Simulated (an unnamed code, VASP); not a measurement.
Two plane-wave programs on Ru

INCAR

```
ALGO = Normal ; EDIFF = 1E-6
ENCUT = 500 ; GGA = PE
GGA_COMPAT = F ; ISIF = 2
ISMEAR = 0 ; LASPH = T
LCHARG = F ; LREAL = F
LWAVE = F ; NBANDS = 21
NELM = 120 ; PREC = Accurate
SIGMA = 0.15
```

The input KPOINTS:

```
k-points
0
Gamma
  24 24 12
```

Contents of POSCAR:

```
Ru
1.0
    2.7057993342      0.0000000000      0.0000000000
   -1.3528996671      2.3432909610      0.0000000000
    0.0000000000      0.0000000000      4.2819000000
Ru
2
Direct
    0.1904540978      0.6026541294      0.2500000000
    0.6666666667      0.3333333333      0.7500000000
```

Input for the unnamed code:

```yaml
crystal:
  lattice:
    - [2.7057993342, 0.0, 0.0]
    - [-1.3528996671, 2.343290961, 0.0]
    - [0.0, 0.0, 4.2819]
  atoms:
    - { symbol: Ru, position: [0.1904540978, 0.6026541294, 0.25] }
    - { symbol: Ru, position: [0.6666666667, 0.3333333333, 0.75] }
basis:
  ecutwfc: 420
kpoints:
  mp_grid: { grid: [24, 24, 12] }
hamiltonian:
  xc: pbe
scf:
  occupations: { method: gaussian, width: 0.15 }
output:
  forces: true
  stress: true
  eigenvalues: true
```

Alike in both runs: task single point; functional PBE; k mesh 24 × 24 × 12; occupations gaussian, width 0.15 eV; no spin polarisation.

|  | VASP | unnamed code |
| --- | --- | --- |
| version | VASP 6.6.1 | unnamed code |
| potentials or method | VASP PAW PBE potentials, release 64 (Ru_pv) | scalar-relativistic, plane waves, PAW |
| plane-wave cutoff (eV) | 500 | 420 |
| valence electrons in the cell | 28 | 32 |

```tsv
	VASP	unnamed code	unnamed code less VASP
gap on the k mesh at the Fermi level (eV)	none	none	-
pressure (GPa)	10.2	10.2	-0.03
traceless stress, the component that is largest in VASP (GPa)	6.01	5.88	-0.131
rms of the force components (eV/Å)	1.155	1.149	-0.0055
```

Atom by atom the forces differ by 0.006 eV/Å (rms over components). A gap of «none» marks a metal or a gap that the smearing closes. VASP's potentials hold 28 valence electrons a cell and the unnamed code's 32, so a difference there can come from the potentials and not from the codes.

Run times:

- unnamed code: 56 s of wall time on 1 thread of an Intel Xeon Platinum 8259CL (Skylake/Cascade Lake), started by `dft run input.yaml --threads 1 --pin off --max-ram 2560MiB --backend cpu --events-out ev --progress --plain --runs-dir out`.

Each run was timed once on a host shared with other jobs, which can slow it. A run may also have computed things that aren't shown. The unnamed code was a development build. These times show the scale of the cost.
